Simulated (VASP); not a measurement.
# Bi (Im-3m) in VASP: notebook

Aim: see how the results for Bi move with the level of theory and the settings. Levels: PBEsol, r2SCAN+D4. Tasks: single point, elastic constants, electric field gradients.

Everything below comes from runs of VASP 6.6.1. Logs are shortened: lines on timing, memory, paths and dates and some standing lists are left out, and cuts for length are marked.

## (1) The cell of the first run

Symmetry: Im-3m, No. 229, cubic system. The conventional cell has a = 3.963 Å, b = 3.963 Å, c = 3.963 Å, α = 90.00°, β = 90.00°, γ = 90.00°. Bi (site symmetry m-3m) has 14 Bi at 3.43 to 3.96 Å within 4.5 Å.

This isn't the form of Bi at room conditions, which is rhombohedral.

## (2) Single point, PBEsol

File POSCAR:

```
Bi
1.0
   -1.9814305318      1.9814305318      1.9814305318
    1.9814305318     -1.9814305318      1.9814305318
    1.9814305318      1.9814305318     -1.9814305318
Bi
1
Direct
    0.0000000000      0.0000000000      0.0000000000
```

File INCAR.step1:

```
ALGO = Fast
EDIFF = 1E-6
ENCUT = 520
GGA = PS
ISIF = 2
ISMEAR = -1
LASPH = T
LCHARG = T
LREAL = F
LWAVE = F
NBANDS = 14
NELM = 100
PREC = Accurate
SIGMA = 0.05
```

File KPOINTS.step1:

```
k-points
0
Gamma
  5 5 5
```

File INCAR.step2:

```
ALGO = Fast
EDIFF = 1E-6
ENCUT = 520
GGA = PS
ICHARG = 11
ISIF = 2
ISMEAR = -5
LASPH = T
LCHARG = F
LORBIT = 11
LREAL = F
LWAVE = F
NEDOS = 1001
NELM = 100
PREC = Accurate
SIGMA = 0.05
```

File KPOINTS.step2:

```
k-points
0
Gamma
  8 8 8
```

Potentials or basis: VASP PAW PBE potentials, release 64 (Bi_d).

On the command line:

```
> cat potpaw_PBE.64/Bi_d/POTCAR > POTCAR
> cp INCAR.step1 INCAR
> cp KPOINTS.step1 KPOINTS
> mpirun -np 1 vasp_std > vasp.out
> cp INCAR.step2 INCAR
> cp KPOINTS.step2 KPOINTS
> mpirun -np 1 vasp_std > vasp.out
```

OUTCAR:

```text
EDIFF = 1E-6
   ENCUT = 520
   GGA = PS
   ICHARG = 11
   ISIF = 2
   ISMEAR = -5
   LASPH = T
   LORBIT = 11
   LREAL = F
   NELM = 100
   PREC = Accurate

 ion  position               nearest neighbor table
   1  0.000  0.000  0.000-

  LATTYP: Found a body centered cubic cell.
 ALAT       =     3.9628610636

  Lattice vectors:

 A1 = (  -1.9814305318,   1.9814305318,   1.9814305318)
 A2 = (   1.9814305318,  -1.9814305318,   1.9814305318)
 A3 = (   1.9814305318,   1.9814305318,  -1.9814305318)

Analysis of symmetry for initial positions (statically):
=====================================================================
 Subroutine PRICEL returns:
 Original cell was already a primitive cell.

 Routine SETGRP: Setting up the symmetry group for a
 body centered cubic supercell.

 Subroutine GETGRP returns: Found 48 space group operations
 (whereof 48 operations were pure point group operations)
 out of a pool of 48 trial point group operations.

The static configuration has the point symmetry O_h .

Analysis of symmetry for dynamics (positions and initial velocities):
=====================================================================
 Subroutine PRICEL returns:
 Original cell was already a primitive cell.

 Routine SETGRP: Setting up the symmetry group for a
 body centered cubic supercell.

 Subroutine GETGRP returns: Found 48 space group operations
 (whereof 48 operations were pure point group operations)
 out of a pool of 48 trial point group operations.

The dynamic configuration has the point symmetry O_h .

 Subroutine INISYM returns: Found 48 space group operations
 (whereof 48 operations are pure point group operations),
 and found     1 'primitive' translations

----------------------------------------------------------------------------------------

                                     Primitive cell

  volume of cell :      31.1169

  direct lattice vectors                    reciprocal lattice vectors
    -1.981430532  1.981430532  1.981430532     0.000000000  0.252342937  0.252342937
     1.981430532 -1.981430532  1.981430532     0.252342937  0.000000000  0.252342937
     1.981430532  1.981430532 -1.981430532     0.252342937  0.252342937  0.000000000

  length of vectors
     3.431938353  3.431938353  3.431938353     0.356866804  0.356866804  0.356866804

  position of ions in fractional coordinates (direct lattice)
     0.000000000  0.000000000  0.000000000

  ion indices of the primitive-cell ions
   primitive index   ion index
                 1           1

----------------------------------------------------------------------------------------

 KPOINTS: k-points

Automatic generation of k-mesh.
 Grid dimensions read from file:
 generate k-points for:    8    8    8

 Generating k-lattice:

  Cartesian coordinates                     Fractional coordinates (reciprocal lattice)
     0.000000000  0.031542867  0.031542867     0.125000000  0.000000000  0.000000000
     0.031542867  0.000000000  0.031542867     0.000000000  0.125000000  0.000000000
     0.031542867  0.031542867  0.000000000     0.000000000  0.000000000  0.125000000

  Length of vectors
     0.044608350  0.044608350  0.044608350

  Shift w.r.t. Gamma in fractional coordinates (k-lattice)
     0.000000000  0.000000000  0.000000000

 TETIRR: Found    513 inequivalent tetrahedra from     3072

 Subroutine IBZKPT returns following result:
 ===========================================

 Found     29 irreducible k-points:

 Following reciprocal coordinates:
            Coordinates               Weight
  0.000000  0.000000  0.000000      1.000000
  0.125000  0.000000  0.000000     12.000000
  0.250000  0.000000  0.000000     12.000000
  0.375000  0.000000  0.000000     12.000000
  0.500000  0.000000  0.000000      6.000000
  0.125000  0.125000  0.000000     24.000000
[... 16 lines left out ...]
 -0.250000  0.250000  0.250000      6.000000
 -0.375000  0.375000  0.250000     24.000000
 [... further k-points ...]
   k-points           NKPTS =     29   k-points in BZ     NKDIM =     29   number of bands    NBANDS=     11
   number of dos      NEDOS =   1001   number of ions     NIONS =      1
   total plane-waves  NPLWV =  21952
   dimension x,y,z NGX =    28 NGY =   28 NGZ =   28
   dimension x,y,z NGXF=    56 NGYF=   56 NGZF=   56
   ions per type =               1
   NGX,Y,Z   is equivalent  to a cutoff of  13.56, 13.56, 13.56 a.u.
   NGXF,Y,Z  is equivalent  to a cutoff of  27.13, 27.13, 27.13 a.u.
 SYSTEM =  unknown system
   PREC   = accura    normal or accurate (medium, high low for compatibility)
   ISTART =      0    job   : 0-new  1-cont  2-samecut
   ICHARG =     11    charge: 1-file 2-atom 10-const
   ISPIN  =      1    spin polarized calculation?
   LNONCOLLINEAR =      F non collinear calculations
   LSORBIT =      F    spin-orbit coupling
   LASPH  =      T    aspherical Exc in radial PAW
   ENCUT  =  520.0 eV  38.22 Ry    6.18 a.u.   6.38  6.38  6.38*2*pi/ulx,y,z
   NELM   =    100;   NELMIN=  2; NELMDL=  0     # of ELM steps
   EDIFF  = 0.1E-05   stopping-criterion for ELM
   LREAL  =      F    real-space projection
   EDIFFG = 0.1E-04   stopping-criterion for IOM
   NSW    =      0    number of steps for IOM
   IBRION =     -1    ionic relax: 0-MD 1-quasi-New 2-CG
   NFREE  =      0    steps in history (QN), initial steepest desc. (CG)
   ISIF   =      2    stress and relaxation
   ISYM   =      2    0-nonsym 1-usesym 2-fastsym
   POTIM  = 0.5000    time-step for ionic-motion
   TEBEG  =    0.0;   TEEND  =   0.0 temperature during run
   PSTRESS=    0.0 pullay stress
   NELECT =      15.0000    total number of electrons
   NUPDOWN=      -1.0000    fix difference up-down
   EMIN   =  10.00;   EMAX   =-10.00  energy-range for DOS
   EFERMI =   0.00;   METHOD = LEGACY
   ISMEAR =    -5;   SIGMA  =   0.05  broadening in eV -4-tet -1-fermi 0-gaus
   EFERMI_NEDOS =   21; number of points for ismear=-14 and -15
   IALGO  =     68    algorithm
   IMIX   =      4    mixing-type and parameters
     AMIX     =   0.40;   BMIX     =  1.00
     AMIX_MAG =   1.60;   BMIX_MAG =  1.00
  volume/ion in A,a.u.               =      31.12       209.99
  Fermi-wavevector in a.u.,A,eV,Ry     =   1.283630  2.425708 22.418388  1.647705
  Thomas-Fermi vector in A             =   2.415871
   LORBIT       =     11    0 simple, 1 ext, 2 COOP (PROOUT), +10 PAW based schemes
   GGA     = PS    functional components
   LHFCALC =     F    Hartree Fock is set to
   AEXX    =    0.0000 exact exchange contribution
   IVDW    =     0    specifies the selected vdW correction
   LEPSILON=     F    determine dielectric tensor
   LRPA    =     F    only Hartree local field effects (RPA)
 non-spin polarized calculation
 RMM-DIIS sequential band-by-band and
 Fermi weights with tetrahedron method with Bloechl corrections
  energy-cutoff  :      520.00
  volume of cell :       31.12
 maximum number of plane-waves:       887
 NGX is ok and might be reduce to    28

 number of electron      14.9999994 magnetization

 Free energy of the ion-electron system (eV)
  ---------------------------------------------------
  ext. energy  EPLUGINS =         0.00000000
  ---------------------------------------------------
  free energy    TOTEN  =        -4.20191788 eV

  energy without entropy =       -4.20191788  energy(sigma->0) =       -4.20191788

 E-fermi :   7.7872     XC(G=0): -10.4386

 val. band max:        7.6018843245   @ k =  -0.3750   0.3750   0.2500
 cond. band min:       7.7145471266   @ k =   0.2500   0.2500   0.1250
 fundamental gap:      0.1126628021
 Fermi energy:         7.7871969980

 k-point     1 :       0.0000    0.0000    0.0000
  band No.  band energies     occupation
      1     -15.2027      2.00000
      2     -15.2027      2.00000
      3     -15.2027      2.00000
      4     -15.0723      2.00000
      5     -15.0723      2.00000
      6      -5.7849      2.00000
      7      12.8636      0.00000
      8      12.8636      0.00000
      9      12.8636      0.00000
     10      16.8488      0.00000
     11      18.2240      0.00000

 k-point     2 :       0.1250    0.0000    0.0000
  band No.  band energies     occupation
      1     -15.2085      2.00000
      2     -15.1928      2.00000
      3     -15.1721      2.00000
      4     -15.0789      2.00000
      5     -15.0734      2.00000
      6      -5.5010      2.00000
      7      10.4669     -0.16172
      8      12.0815      0.00000
      9      12.6089      0.00000
     10      16.3345      0.00000
     11      17.1751      0.00000

 k-point     3 :       0.2500    0.0000    0.0000
  band No.  band energies     occupation
      1     -15.2227      2.00000
      2     -15.1759      2.00000
      3     -15.0973      2.00000
      4     -15.0893      2.00000
      5     -15.0761      2.00000
      6      -4.6781      2.00000
      7       6.9725      1.76466
      8      10.7169     -0.00062
      9      11.9908      0.00000
     10      14.8199      0.00000
     11      16.1400      0.00000
[... 267 lines left out ...]
 k-point    23 :      -0.2500    0.2500    0.2500
  band No.  band energies     occupation
      1     -15.1415      2.00000
      2     -15.1192      2.00000
      3     -15.1192      2.00000
      4     -15.1056      2.00000
      5     -15.1024      2.00000
      6      -3.6304      2.00000
      7       6.8372      1.98603
      8       8.5789     -0.11155
      9       8.5789      0.00030
     10      13.1786      0.00000
     11      19.6306      0.00000

 k-point    24 :      -0.3750    0.3750    0.2500
  band No.  band energies     occupation
      1     -15.1654      2.00000
      2     -15.1326      2.00000
      3     -15.1233      2.00000
      4     -15.0815      2.00000
      5     -15.0324      2.00000
      6      -2.5441      2.00000
      7       4.9943      2.00000
      8       7.6019      1.60782
      9       8.1702      0.10645
     10      13.0741      0.00000
     11      17.1099      0.00000

 [... further k-points ...]

------------------------ aborting loop because EDIFF is reached ----------------------------------------

  FORCE on cell =-STRESS in cart. coord.  units (eV):
  Direction    XX          YY          ZZ          XY          YZ          ZX
  --------------------------------------------------------------------------------------
  -------------------------------------------------------------------------------------
  Total       -0.2449753     -0.2449753     -0.2449753     -0.0000000     -0.0000000      0.0000000
  in kB      -12.6135232    -12.6135232    -12.6135232     -0.0000000     -0.0000000      0.0000000
  external PRESSURE =     -12.6135232 kB  Pullay stress =       0.0000000 kB

 VOLUME and BASIS-vectors are now :
 -----------------------------------------------------------------------------
  energy-cutoff  :      520.00
  volume of cell :       31.12
      direct lattice vectors                 reciprocal lattice vectors
    -1.981430532  1.981430532  1.981430532     0.000000000  0.252342937  0.252342937
     1.981430532 -1.981430532  1.981430532     0.252342937  0.000000000  0.252342937
     1.981430532  1.981430532 -1.981430532     0.252342937  0.252342937  0.000000000

 POSITION                                       TOTAL-FORCE (eV/Angst)
 -----------------------------------------------------------------------------------
      0.00000      0.00000      0.00000        -0.000000      0.000000     -0.000000
 -----------------------------------------------------------------------------------
    total drift:                               -0.000000     -0.000000     -0.000000

  FREE ENERGIE OF THE ION-ELECTRON SYSTEM (eV)
  ---------------------------------------------------
  free  energy   TOTEN  =        -4.2019178794 eV

  energy  without entropy=       -4.2019178794  energy(sigma->0) =       -4.20191788

 total charge

# of ion       s       p       d       tot
------------------------------------------
    1        1.549   1.258   9.919  12.726
```

Wall time 26 s (1 thread of Intel Xeon 8259CL, shared host); peak memory 0.15 GiB.

What came out:

* Valence electrons inside the program's atomic spheres: Bi 12.73

Caveat: the k points lie up to 0.45 Å⁻¹ apart; the PAW data sets were made with another functional, which shifts forces and pressure a little; spin-orbit coupling is left out, which moves the levels of the heavy elements.

## (3) Elastic constants, PBEsol

File INCAR:

```
PREC = Accurate
ENCUT = 600
EDIFF = 1E-8
ISMEAR = -1
SIGMA = 0.05
LREAL = F
LASPH = T
NELM = 80
ALGO = Normal
ISIF = 3
LWAVE = F
LCHARG = F
GGA = PS
NBANDS = 14
IBRION = 6
NFREE = 2
POTIM = 0.015
NSW = 1
```

File KPOINTS:

```
Automatic mesh
0
Gamma
  8 8 8
```

POSCAR is that of step 2.

Potentials or basis: VASP PAW PBE potentials, release 64 (Bi_d).

On the command line:

```
> cat potpaw_PBE.64/Bi_d/POTCAR > POTCAR
> mpirun -np 1 vasp_std > vasp.out
```

It took 13 min on 1 thread of Intel Xeon 8259CL, shared host; peak memory 0.23 GiB.

The run converged. Its results:

| Property | Result |
| --- | --- |
| Elastic constants C11, C12, C44 | 89, 33, 0 GPa |
| Voigt bulk modulus | 51 GPa |

Elastic tensor in Voigt notation (GPa, in the Cartesian axes of the cell as first typed):
```
89 33 33  0  0  0
33 89 33  0  0  0
33 33 89  0  0  0
 0  0  0  0  0  0
 0  0  0  0  0  0
 0  0  0  0  0  0
```

Clamped-ion elastic tensor (GPa):
```
89 33 33  0  0  0
33 89 33  0  0  0
33 33 89  0  0  0
 0  0  0  0  0  0
 0  0  0  0  0  0
 0  0  0  0  0  0
```

Note on the elastic constants: the cell is under a tension of 2.2 GPa (a pressure of −2.2 GPa), the mean of the first three numbers on OUTCAR's first "in kB" line. That line isn't among those quoted here. By the convention of its IBRION = 6 tables, VASP leaves the pressure out of the nine constants of the upper-left block (C11, C12, …, C33). The slopes of stress against strain, which give the moduli and decide stability, include it. So 2.2 GPa was taken from those nine, and the others, such as C44, are unchanged. That makes C11 89 GPa in place of 91, and the Voigt bulk modulus 51 GPa in place of 54.

Caveat: the cell is under stress, which shifts elastic constants; the PAW data sets were made with another functional, which shifts forces and pressure a little; spin-orbit coupling is left out, which moves the levels of the heavy elements.

(Part 1 of 2 ends here.)
